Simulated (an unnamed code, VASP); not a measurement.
**RbBr: VASP beside the unnamed code**

```
Rb Br
1.0
     4.12425    0.00000    0.00000
     0.00000    4.12425    0.00000
     0.00000    0.00000    4.12425
Rb Br
1 1
Cartesian
  0.0000 0.0000 0.0000
  2.0621 2.0621 2.0621
```

Alike in both runs: task single point; functional PBE; k mesh 4 × 4 × 4; no spin polarisation.

|  | VASP | unnamed code |
| --- | --- | --- |
| version | VASP 6.6.1 | unnamed code |
| potentials or method | VASP PAW PBE potentials, release 64 (Rb_sv, Br) | plane waves |
| plane-wave cutoff (eV) | 520 | 900 |
| occupations | gaussian, width 0.01 eV | fixed |
| valence electrons in the cell | 16 | 16 |

```csv
,VASP,unnamed code,unnamed code less VASP
gap on the k mesh at the Fermi level (eV),4.08,4.09,+0.002
pressure (GPa),0.9,0.8,-0.03
```

Cost of the runs:

- unnamed code: 1.1 s of wall time on 4 threads of an Arm Neoverse N1, started by `dft run input.yaml --threads 4 --pin off --max-ram 4608MiB --backend cpu --events-out ev --progress --plain --runs-dir out`.

Each time is that of a single run on a shared host, so it is rough. A time includes anything else that the run computed. The unnamed code was a development build. These times show the scale of the cost.
